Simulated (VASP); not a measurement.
# MnS (Fm-3m) in VASP: single point with PBE

Aim: the single point of MnS with PBE.

All numbers are computed with VASP 6.6.1; they aren't measurements. Logs are shortened: lines on timing, memory, paths and dates and some standing lists are left out, and cuts for length are marked.

### 1 The cell of the first run

The structure is cubic, space group Fm-3m (No. 225). Conventional cell: a = 5.209 Å, b = 5.209 Å, c = 5.209 Å, α = 90.00°, β = 90.00°, γ = 90.00°. Within 3.4 Å of Mn (site symmetry m-3m) lie 6 S at 2.60 Å. S (site symmetry m-3m) has 6 Mn at 2.60 Å within 3.4 Å.

### 2 Single point, PBE, collinear spin, ferromagnetic start

INCAR

```
PREC = Accurate
ENCUT = 520
EDIFF = 1E-6
ISMEAR = 0
SIGMA = 0.1
LREAL = F
LASPH = T
NELM = 150
ALGO = Normal
ISIF = 2
LWAVE = F
LCHARG = F
ISPIN = 2
MAGMOM = 4 0
LORBIT = 11
LMAXMIX = 4
GGA = PE
NBANDS = 20
```

KPOINTS

```
Automatic mesh
0
Gamma
  12 12 12
```

POSCAR

```
MnS
1.0
    0.0000000000      2.6045000000      2.6045000000
    2.6045000000      0.0000000000      2.6045000000
    2.6045000000      2.6045000000      0.0000000000
Mn S
1 1
Direct
    0.0000000000      0.0000000000      0.0000000000
    0.5000000000      0.5000000000      0.5000000000
```

Potentials or basis: VASP PAW PBE potentials, release 64 (Mn_pv, S).

Launch:

```bash
> cat potpaw_PBE.64/Mn_pv/POTCAR potpaw_PBE.64/S/POTCAR > POTCAR
> mpirun -np 1 vasp_std > vasp.out
```

OUTCAR:

```text
PREC = Accurate
   ENCUT = 520
   EDIFF = 1E-6
   ISMEAR = 0
   LREAL = F
   LASPH = T
   NELM = 150
   ISIF = 2
   ISPIN = 2
   LORBIT = 11
   GGA = PE

 ion  position               nearest neighbor table
   1  0.000  0.000  0.000-   2 2.60   2 2.60   2 2.60   2 2.60   2 2.60   2 2.60
   2  0.500  0.500  0.500-   1 2.60   1 2.60   1 2.60   1 2.60   1 2.60   1 2.60

  LATTYP: Found a face centered cubic cell.
 ALAT       =     5.2090000000

  Lattice vectors:

 A1 = (   0.0000000000,   2.6045000000,   2.6045000000)
 A2 = (   2.6045000000,   0.0000000000,   2.6045000000)
 A3 = (   2.6045000000,   2.6045000000,   0.0000000000)

Analysis of symmetry for initial positions (statically):
=====================================================================
 Subroutine PRICEL returns:
 Original cell was already a primitive cell.

 Routine SETGRP: Setting up the symmetry group for a
 face centered cubic supercell.

 Subroutine GETGRP returns: Found 48 space group operations
 (whereof 48 operations were pure point group operations)
 out of a pool of 48 trial point group operations.

The static configuration has the point symmetry O_h .

Analysis of symmetry for dynamics (positions and initial velocities):
=====================================================================
 Subroutine PRICEL returns:
 Original cell was already a primitive cell.

 Routine SETGRP: Setting up the symmetry group for a
 face centered cubic supercell.

 Subroutine GETGRP returns: Found 48 space group operations
 (whereof 48 operations were pure point group operations)
 out of a pool of 48 trial point group operations.

The dynamic configuration has the point symmetry O_h .

Analysis of structural, dynamic, and magnetic symmetry:
=====================================================================
 Subroutine PRICEL returns:
 Original cell was already a primitive cell.

 Routine SETGRP: Setting up the symmetry group for a
 face centered cubic supercell.

 Subroutine GETGRP returns: Found 48 space group operations
 (whereof 48 operations were pure point group operations)
 out of a pool of 48 trial point group operations.

The overall configuration has the point symmetry O_h .

 Subroutine INISYM returns: Found 48 space group operations
 (whereof 48 operations are pure point group operations),
 and found     1 'primitive' translations

----------------------------------------------------------------------------------------

                                     Primitive cell

[... 112 lines left out ...]
  Fermi-wavevector in a.u.,A,eV,Ry     =   1.331246  2.515690 24.112464  1.772216
  Thomas-Fermi vector in A             =   2.460272
   LORBIT       =     11    0 simple, 1 ext, 2 COOP (PROOUT), +10 PAW based schemes
   GGA     = PE    functional components
   LHFCALC =     F    Hartree Fock is set to
   AEXX    =    0.0000 exact exchange contribution
   IVDW    =     0    specifies the selected vdW correction
   LEPSILON=     F    determine dielectric tensor
   LRPA    =     F    only Hartree local field effects (RPA)
 spin polarized calculation
 Gauss-broadening in eV      SIGMA  =   0.10
  energy-cutoff  :      520.00
  volume of cell :       35.33
 maximum number of plane-waves:       963
   NGX = 13   NGY = 13   NGZ = 13

 number of electron      18.9999989 magnetization       4.7143129

 Free energy of the ion-electron system (eV)
  ---------------------------------------------------
  ext. energy  EPLUGINS =         0.00000000
  ---------------------------------------------------
  free energy    TOTEN  =       -14.06456807 eV

  energy without entropy =      -14.05819784  energy(sigma->0) =      -14.06138296

 E-fermi :   6.6493     XC(G=0): -10.6416

 val. band max:        6.6459322800   @ k =   0.5000   0.0833   0.0000
 cond. band min:       6.6523759428   @ k =  -0.4167   0.4167   0.0833
 fundamental gap:      0.0064436628
 Fermi energy:         6.6492715223

 spin component 1

 k-point     1 :       0.0000    0.0000    0.0000
  band No.  band energies     occupation
      1     -44.0587      1.00000
      2     -44.0587      1.00000
      3     -44.0587      1.00000
      4      -7.9384      1.00000
      5       3.2572      1.00000
      6       3.2572      1.00000
[... 541 lines left out ...]
     19      20.4863      0.00000
     20      21.9745      0.00000

 [... further k-points ...]

 spin component 2

 k-point     1 :       0.0000    0.0000    0.0000
  band No.  band energies     occupation
      1     -39.5271      1.00000
      2     -39.5271      1.00000
      3     -39.5271      1.00000
      4      -7.6428      1.00000
      5       4.9852      1.00000
      6       4.9852      1.00000
[... 541 lines left out ...]
     19      21.4126      0.00000
     20      22.5050      0.00000

 [... further k-points ...]

------------------------ aborting loop because EDIFF is reached ----------------------------------------

  FORCE on cell =-STRESS in cart. coord.  units (eV):
  Direction    XX          YY          ZZ          XY          YZ          ZX
  --------------------------------------------------------------------------------------
  -------------------------------------------------------------------------------------
  Total       -0.6376081     -0.6376081     -0.6376081      0.0000000      0.0000000      0.0000000
  in kB      -28.9108793    -28.9108793    -28.9108793      0.0000000      0.0000000      0.0000000
  external PRESSURE =     -28.9108793 kB  Pullay stress =       0.0000000 kB

 VOLUME and BASIS-vectors are now :
 -----------------------------------------------------------------------------
  energy-cutoff  :      520.00
  volume of cell :       35.33
      direct lattice vectors                 reciprocal lattice vectors
     0.000000000  2.604500000  2.604500000    -0.191975427  0.191975427  0.191975427
     2.604500000  0.000000000  2.604500000     0.191975427 -0.191975427  0.191975427
     2.604500000  2.604500000  0.000000000     0.191975427  0.191975427 -0.191975427

 POSITION                                       TOTAL-FORCE (eV/Angst)
 -----------------------------------------------------------------------------------
      0.00000      0.00000      0.00000         0.000000     -0.000000      0.000000
      2.60450      2.60450      2.60450        -0.000000      0.000000     -0.000000
 -----------------------------------------------------------------------------------
    total drift:                               -0.000000      0.000000      0.000000

  FREE ENERGIE OF THE ION-ELECTRON SYSTEM (eV)
  ---------------------------------------------------
  free  energy   TOTEN  =       -14.0645680750 eV

  energy  without entropy=      -14.0581978372  energy(sigma->0) =      -14.06138296

 total charge

# of ion       s       p       d       tot
------------------------------------------
    1        0.215   6.162   4.928  11.305
    2        1.327   2.401   0.000   3.728
--------------------------------------------------
tot          1.542   8.563   4.928  15.034

 magnetization (x)

# of ion       s       p       d       tot
------------------------------------------
    1        0.051   0.039   4.168   4.258
    2        0.026   0.081   0.000   0.107
--------------------------------------------------
tot          0.078   0.120   4.168   4.365
```

OSZICAR:

```text
N       E                     dE             d eps       ncg     rms          rms(c)
DAV:   1     0.154418026651E+03    0.15442E+03   -0.10174E+04  5784   0.980E+02
DAV:   2    -0.714775531887E+01   -0.16157E+03   -0.15203E+03  6008   0.285E+02
DAV:   3    -0.151058207471E+02   -0.79581E+01   -0.78584E+01  6712   0.685E+01
DAV:   4    -0.152031496229E+02   -0.97329E-01   -0.97265E-01  6424   0.768E+00
DAV:   5    -0.152045668775E+02   -0.14173E-02   -0.14172E-02  6548   0.978E-01    0.114E+01
DAV:   6    -0.141368998722E+02    0.10677E+01   -0.55890E+00  6416   0.274E+01    0.109E+01
DAV:   7    -0.140663945766E+02    0.70505E-01   -0.72610E-01  6336   0.112E+01    0.613E+00
DAV:   8    -0.140690779559E+02   -0.26834E-02   -0.33436E-02  6352   0.148E+00    0.337E+00
DAV:   9    -0.140629862329E+02    0.60917E-02   -0.17142E-02  6212   0.124E+00    0.463E-01
DAV:  10    -0.140645584099E+02   -0.15722E-02   -0.33700E-03  6136   0.461E-01    0.175E-01
DAV:  11    -0.140644743334E+02    0.84076E-04   -0.49221E-04  6372   0.148E-01    0.128E-01
DAV:  12    -0.140645344323E+02   -0.60099E-04   -0.94945E-05  6424   0.906E-02    0.891E-02
DAV:  13    -0.140645561218E+02   -0.21689E-04   -0.98616E-06  6152   0.292E-02    0.549E-02
DAV:  14    -0.140645671828E+02   -0.11061E-04   -0.89658E-06  6024   0.226E-02    0.929E-03
DAV:  15    -0.140645680750E+02   -0.89211E-06   -0.49477E-07  4264   0.728E-03
   1 F= -.14064568E+02 E0= -.14061383E+02  d E =-.637024E-02  mag=     4.7142
```

stdout:

```text
POSCAR found type information on POSCAR MnS
 POSCAR found :  2 types and       2 ions
 scaLAPACK will be used
 LDA part: xc-table for (Slater+PW92), standard interpolation
 POSCAR, INCAR and KPOINTS ok, starting setup
 FFT: planning ... GRIDC
 FFT: planning ... GRID_SOFT
 FFT: planning ... GRID
 WAVECAR not read
 entering main loop
```

It took 59 s on 1 thread of Intel Xeon Platinum 8488C (Sapphire Rapids), shared host; peak memory 0.22 GiB.

Results:

| Quantity | Value |
| --- | --- |
| Free energy | -14.0646 eV |
| Pressure | -2.9 GPa |
| Net moment | 4.71 μB per cell |
| Site moments | Mn +4.26; S +0.11 μB |
| Valence electrons inside the program's atomic spheres | Mn 11.30; S 3.73 |

Levels at points of the mesh, in eV from the Fermi level:
Spin up:
```tsv
k point	band 9	band 10	band 11	band 12	band 13	band 14	band 15	band 16
(0.00, 0.00, 0.00)	-3.29	-1.88	-1.88	-1.88	1.70	8.58	8.58	8.58
(0.50, 0.00, 0.00)	-2.88	-2.50	0.38	0.38	2.81	5.37	5.37	8.47
(0.50, 0.50, 0.00)	-3.05	-2.74	-2.74	-2.26	0.84	5.46	10.13	11.92
```
Spin down:
```
           k point  band 3  band 4  band 5  band 6  band 7  band 8  band 9  band 10  band 11  band 12
(0.00, 0.00, 0.00)  -46.18  -14.29   -1.66   -1.66   -1.66    0.30    0.30     0.30     0.35     0.35
(0.50, 0.00, 0.00)  -46.18  -13.02   -6.37   -3.36   -3.36    1.26    1.26     1.45     3.16     3.16
(0.50, 0.50, 0.00)  -46.18  -12.86   -5.56   -3.18   -3.18   -0.80    0.77     1.51     1.51     1.61
```

Caveat: a cell with one magnetic atom can't hold antiferromagnetic order, which such compounds often take; semilocal functionals often make such compounds metallic where correlation or magnetic order opens a gap, which also shifts bond lengths.
